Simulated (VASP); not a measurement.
Wanted: the native input for a VASP 6.6.1 run.

* Task: single point
* Functional: LDA
* Potentials or basis: VASP PAW LDA potentials, release 64 (C)
* Cutoff: 520 eV
* k mesh: 12 × 12 × 4
* Occupations: gaussian, width 0.05 eV
* Spin: no spin polarisation
* Dipole correction: no
* Further INCAR settings: ALGO = Normal; EDIFF = 1e-07; NBANDS = 26

The structure of C lies in POSCAR:

```
C
1.0
    2.4896249417      0.0000000000      0.0000000000
   -1.2448124708      2.1560784454      0.0000000000
    0.0000000000      0.0000000000      8.2142660865
C
8
Direct
   -0.0541701867     -0.0396553290      0.0929365318
    0.0541701867      0.0396553290      0.5929365318
    0.0541701867      0.0396553290      0.4070634682
   -0.0541701867     -0.0396553290      0.9070634682
    0.2884516314      0.6338109805      0.1555443640
    0.7115483686      0.3661890195      0.6555443640
    0.3782150353      0.6995223528      0.3444556360
    0.6217849647      0.3004776472      0.8444556360
```

This cell differs from its parent crystal: atoms displaced along several vibrational modes.

One way to write it, as run:

INCAR

```
PREC = Accurate
ENCUT = 520
EDIFF = 1E-7
ISMEAR = 0
SIGMA = 0.05
LREAL = F
LASPH = T
NELM = 80
ALGO = Normal
ISIF = 2
LWAVE = F
LCHARG = T
LELF = T
LVHAR = T
NBANDS = 26
```

KPOINTS

```
Automatic mesh
0
Gamma
  12 12 4
```

Potentials or basis: VASP PAW LDA potentials, release 64 (C).

Launch:

```bash
$ cat potpaw_LDA.64/C/POTCAR > POTCAR
$ mpirun -np 1 vasp_std > vasp.out
```

It gave:

```
Pressure               : 1.8 GPa
Largest force          : 0.870 eV/Å
Band gap on the k mesh : 4.55 eV (least direct gap 5.36 eV)
```

Caveat: the cell differs from its parent crystal (atoms displaced along several vibrational modes).

Run time: 86 s on 1 thread of Intel(R) Xeon(R) 6975P-C (Granite Rapids), on a shared host, peak memory 0.26 GiB.
